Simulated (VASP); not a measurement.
# Nb (Fm-3m) in VASP: further runs

Nb is run at these levels: LDA; tasks: single point.

All numbers are computed with VASP 6.6.1; they aren't measurements. Logs are shortened: lines on timing, memory, paths and dates and some standing lists are left out, and cuts for length are marked.

## Step 1: The cell of the first run

The structure is cubic, space group Fm-3m (No. 225). Conventional cell: a = 4.230 Å, b = 4.230 Å, c = 4.230 Å, α = 90.00°, β = 90.00°, γ = 90.00°. Nb (site symmetry m-3m) has 12 Nb at 2.99 Å within 3.9 Å.

This isn't the form of Nb at room conditions, which is bcc.

## Step 2: Single point, LDA, collinear spin, zero start

Input file INCAR:

```
SYSTEM = Nb
ALGO     = Normal         ! electronic algorithm
EDIFF    = 1E-6           ! SCF threshold, eV
ENCUT    = 500            ! plane-wave cutoff, eV
GGA_COMPAT= .FALSE.      
ISIF     = 2              ! what is computed and relaxed
ISMEAR   = -1             ! smearing method
ISPIN    = 2              ! spin polarisation
LASPH    = .TRUE.         ! aspherical terms in the spheres
LCHARG   = .FALSE.        ! write CHGCAR
LMAXMIX  = 4              ! l up to which the mixer works
LORBIT   = 11             ! projections on sites
LREAL    = .FALSE.        ! projectors in reciprocal space
LWAVE    = .FALSE.        ! write WAVECAR
MAGMOM   = 0              ! initial moments
NBANDS   = 16             ! bands
NELM     = 200            ! most SCF steps
NUPDOWN  = 0.0            ! fixed moment
PREC     = Accurate       ! precision mode
SIGMA    = 0.05           ! smearing width, eV
```

Input file KPOINTS:

```
k-points
0
G
  13 13 13
  0 0 0
```

Input file POSCAR:

```
Nb
1.0
    0.0000000000      2.1150000000      2.1150000000
    2.1150000000      0.0000000000      2.1150000000
    2.1150000000      2.1150000000      0.0000000000
Nb
1
Direct
    0.0000000000      0.0000000000      0.0000000000
```

Potentials or basis: VASP PAW LDA potentials, release 64 (Nb_sv).

The run is started by

```console
> cat potpaw_LDA.64/Nb_sv/POTCAR > POTCAR
> mpirun -np 1 vasp_std > vasp.out
```

OUTCAR:

```text
SYSTEM = Nb
   EDIFF = 1E-6
   ENCUT = 500
   ISIF = 2
   ISMEAR = -1
   ISPIN = 2
   LASPH = .TRUE.
   LORBIT = 11
   LREAL = .FALSE.
   NELM = 200
   NUPDOWN = 0.0
   PREC = Accurate

 ion  position               nearest neighbor table
   1  0.000  0.000  0.000-

  LATTYP: Found a face centered cubic cell.
 ALAT       =     4.2300000000

  Lattice vectors:

 A1 = (   0.0000000000,   2.1150000000,   2.1150000000)
 A2 = (   2.1150000000,   0.0000000000,   2.1150000000)
 A3 = (   2.1150000000,   2.1150000000,   0.0000000000)

Analysis of symmetry for initial positions (statically):
=====================================================================
 Subroutine PRICEL returns:
 Original cell was already a primitive cell.

 Routine SETGRP: Setting up the symmetry group for a
 face centered cubic supercell.

 Subroutine GETGRP returns: Found 48 space group operations
 (whereof 48 operations were pure point group operations)
 out of a pool of 48 trial point group operations.

The static configuration has the point symmetry O_h .

Analysis of symmetry for dynamics (positions and initial velocities):
=====================================================================
 Subroutine PRICEL returns:
 Original cell was already a primitive cell.

 Routine SETGRP: Setting up the symmetry group for a
 face centered cubic supercell.

 Subroutine GETGRP returns: Found 48 space group operations
 (whereof 48 operations were pure point group operations)
 out of a pool of 48 trial point group operations.

The dynamic configuration has the point symmetry O_h .

Analysis of structural, dynamic, and magnetic symmetry:
=====================================================================
 Subroutine PRICEL returns:
 Original cell was already a primitive cell.

 Routine SETGRP: Setting up the symmetry group for a
 face centered cubic supercell.

 Subroutine GETGRP returns: Found 48 space group operations
 (whereof 48 operations were pure point group operations)
 out of a pool of 48 trial point group operations.

The overall configuration has the point symmetry O_h .

 Subroutine INISYM returns: Found 48 space group operations
 (whereof 48 operations are pure point group operations),
 and found     1 'primitive' translations

----------------------------------------------------------------------------------------

[... 98 lines left out ...]
   POTIM  = 0.5000    time-step for ionic-motion
   TEBEG  =    0.0;   TEEND  =   0.0 temperature during run
   PSTRESS=    0.0 pullay stress
   NELECT =      13.0000    total number of electrons
   NUPDOWN=       0.0000    fix difference up-down
   EMIN   =  10.00;   EMAX   =-10.00  energy-range for DOS
   EFERMI =   0.00;   METHOD = LEGACY
   ISMEAR =    -1;   SIGMA  =   0.05  broadening in eV -4-tet -1-fermi 0-gaus
   EFERMI_NEDOS =   21; number of points for ismear=-14 and -15
   IALGO  =     38    algorithm
   IMIX   =      4    mixing-type and parameters
     AMIX     =   0.40;   BMIX     =  1.00
     AMIX_MAG =   1.60;   BMIX_MAG =  1.00
  volume/ion in A,a.u.               =      18.92       127.69
  Fermi-wavevector in a.u.,A,eV,Ry     =   1.444560  2.729823 28.392005  2.086754
  Thomas-Fermi vector in A             =   2.562841
   LORBIT       =     11    0 simple, 1 ext, 2 COOP (PROOUT), +10 PAW based schemes
   GGA     = CA    functional components
   LHFCALC =     F    Hartree Fock is set to
   AEXX    =    0.0000 exact exchange contribution
   IVDW    =     0    specifies the selected vdW correction
   LEPSILON=     F    determine dielectric tensor
   LRPA    =     F    only Hartree local field effects (RPA)
 spin polarized calculation
  energy-cutoff  :      500.00
  volume of cell :       18.92
 maximum number of plane-waves:       531
 NGX is ok and might be reduce to    24

 number of electron      13.0000001 magnetization      -0.0000000

 number of electron      13.0000001 magnetization       0.0000000

 Free energy of the ion-electron system (eV)
  ---------------------------------------------------
  ext. energy  EPLUGINS =         0.00000000
  ---------------------------------------------------
  free energy    TOTEN  =       -10.85421180 eV

  energy without entropy =      -10.84045766  energy(sigma->0) =      -10.84733473

 E-fermi :  10.6275     XC(G=0): -12.4668

 val. band max:       10.6060214637   @ k =  -0.4615   0.2308   0.0000
 cond. band min:      10.6288723784   @ k =  -0.3846   0.3077   0.0000
 fundamental gap:      0.0228509147
 Fermi energy:        10.6274829717

 spin component 1

 k-point     1 :       0.0000    0.0000    0.0000
  band No.  band energies     occupation
      1     -43.8396      1.00000
      2     -19.3968      1.00000
      3     -19.3968      1.00000
      4     -19.3968      1.00000
      5       4.4761      1.00000
      6      10.7422      0.09154
[... 435 lines left out ...]
      5       7.4762      1.00000
      6       9.6493      1.00000
[... 8 lines left out ...]
     15      34.1316      0.00000
     16      36.0638      0.00000

 [... further k-points ...]

 spin component 2

 k-point     1 :       0.0000    0.0000    0.0000
  band No.  band energies     occupation
      1     -43.8395      1.00000
      2     -19.3968      1.00000
      3     -19.3968      1.00000
      4     -19.3968      1.00000
      5       4.4761      1.00000
      6      10.7422      0.09154
[... 435 lines left out ...]
      5       7.4762      1.00000
      6       9.6493      1.00000
[... 8 lines left out ...]
     15      34.1316      0.00000
     16      36.0638      0.00000

 [... further k-points ...]
[... 5 lines left out ...]
  --------------------------------------------------------------------------------------
  -------------------------------------------------------------------------------------
  Total       -1.2349252     -1.2349252     -1.2349252      0.0000000     -0.0000000      0.0000000
  in kB     -104.5659094   -104.5659094   -104.5659094      0.0000000     -0.0000000      0.0000000
  external PRESSURE =    -104.5659094 kB  Pullay stress =       0.0000000 kB

 VOLUME and BASIS-vectors are now :
 -----------------------------------------------------------------------------
  energy-cutoff  :      500.00
  volume of cell :       18.92
      direct lattice vectors                 reciprocal lattice vectors
     0.000000000  2.115000000  2.115000000    -0.236406619  0.236406619  0.236406619
     2.115000000  0.000000000  2.115000000     0.236406619 -0.236406619  0.236406619
     2.115000000  2.115000000  0.000000000     0.236406619  0.236406619 -0.236406619

 POSITION                                       TOTAL-FORCE (eV/Angst)
 -----------------------------------------------------------------------------------
      0.00000      0.00000      0.00000         0.000000      0.000000     -0.000000
 -----------------------------------------------------------------------------------
    total drift:                                0.000000     -0.000000     -0.000000

  FREE ENERGIE OF THE ION-ELECTRON SYSTEM (eV)
  ---------------------------------------------------
  free  energy   TOTEN  =       -10.8542117968 eV

  energy  without entropy=      -10.8404576558  energy(sigma->0) =      -10.84733473

 total charge

# of ion       s       p       d       tot
------------------------------------------
    1        2.226   6.001   2.427  10.654

 magnetization (x)

# of ion       s       p       d       tot
------------------------------------------
    1       -0.000  -0.000  -0.000  -0.000
```

OSZICAR:

```text
N       E                     dE             d eps       ncg     rms          rms(c)
DAV:   1     0.117042860313E+03    0.11704E+03   -0.65350E+03  5424   0.783E+02
DAV:   2    -0.711488317565E+01   -0.12416E+03   -0.11746E+03  5864   0.305E+02
DAV:   3    -0.112149500359E+02   -0.41001E+01   -0.39983E+01  8224   0.535E+01
DAV:   4    -0.113817056431E+02   -0.16676E+00   -0.16637E+00  6544   0.873E+00
DAV:   5    -0.113862952724E+02   -0.45896E-02   -0.45838E-02  8360   0.141E+00    0.655E+00
DAV:   6    -0.109142459066E+02    0.47205E+00   -0.42531E-01  8376   0.790E+00    0.227E+00
DAV:   7    -0.108525271261E+02    0.61719E-01   -0.12769E-01  9128   0.397E+00    0.919E-01
DAV:   8    -0.108541949349E+02   -0.16678E-02   -0.12004E-02  6000   0.111E+00    0.680E-02
DAV:   9    -0.108542034327E+02   -0.84978E-05   -0.78199E-04  8648   0.259E-01    0.253E-02
DAV:  10    -0.108542107127E+02   -0.72800E-05   -0.10807E-05  6320   0.280E-02    0.158E-02
DAV:  11    -0.108542118626E+02   -0.11499E-05   -0.77799E-06  7416   0.344E-02    0.455E-03
DAV:  12    -0.108542117968E+02    0.65851E-07   -0.61167E-07  5336   0.620E-03
   1 F= -.10854212E+02 E0= -.10847335E+02  d E =-.137541E-01  mag=     0.0000
```

stdout:

```text
POSCAR found type information on POSCAR Nb
 POSCAR found :  1 types and       1 ions
 scaLAPACK will be used
 LDA part: xc-table for (Slater(with rela. corr.)+CA(PZ))
 , standard interpolation
 POSCAR, INCAR and KPOINTS ok, starting setup
 FFT: planning ... GRIDC
 FFT: planning ... GRID_SOFT
 FFT: planning ... GRID
 WAVECAR not read
 entering main loop
```

It took 21 s on 1 thread of Intel Xeon (Emerald Rapids), shared host; peak memory 0.16 GiB.

Results:

* Free energy: -10.8542 eV
* Pressure: -10.5 GPa
* Net moment: 0.00 μB per cell
* Valence electrons inside the program's atomic spheres: Nb 10.65

Caveat: the cell stands under tension; the total moment is fixed, so each spin has its own Fermi level.

## Step 3: Single point, LDA, collinear spin

Input file INCAR:

```
SYSTEM = Nb
PREC = Accurate
ENCUT = 500
EDIFF = 1E-6
ISMEAR = -1
SIGMA = 0.05
LREAL = .FALSE.
LASPH = .TRUE.
NELM = 200
ALGO = Normal
ISIF = 2
LWAVE = .FALSE.
LCHARG = .FALSE.
ISPIN = 2
MAGMOM = 1
LORBIT = 11
LMAXMIX = 4
GGA = CA
NBANDS = 16
GGA_COMPAT = .FALSE.
```

Input file KPOINTS:

```
regular mesh
0
G
  13 13 13
  0 0 0
```

POSCAR is that of step 2.

Potentials or basis: VASP PAW LDA potentials, release 64 (Nb_sv).

The run is started by

```console
> cat potpaw_LDA.64/Nb_sv/POTCAR > POTCAR
> mpirun -np 1 vasp_std > vasp.out
```

Wall time 28 s (1 thread of Intel Xeon (Emerald Rapids), shared host); peak memory 0.16 GiB.

It converged, with:

| Quantity | Value |
| --- | --- |
| Free energy | -10.8542 eV |
| Pressure | -10.6 GPa |
| Net moment | 0.00 μB per cell |
| Valence electrons inside the program's atomic spheres | Nb 10.65 |

Levels at points of the mesh, in eV from the Fermi level:
Spin up:
| k point | band 4 | band 5 | band 6 | band 7 | band 8 | band 9 |
| --- | --- | --- | --- | --- | --- | --- |
| (0.00, 0.00, 0.00) | -30.02 | -6.15 | 0.11 | 0.11 | 0.11 | 2.66 |
Spin down:
| k point | band 4 | band 5 | band 6 | band 7 | band 8 | band 9 |
| --- | --- | --- | --- | --- | --- | --- |
| (0.00, 0.00, 0.00) | -30.02 | -6.15 | 0.11 | 0.11 | 0.11 | 2.66 |

Caveat: the cell stands under tension.
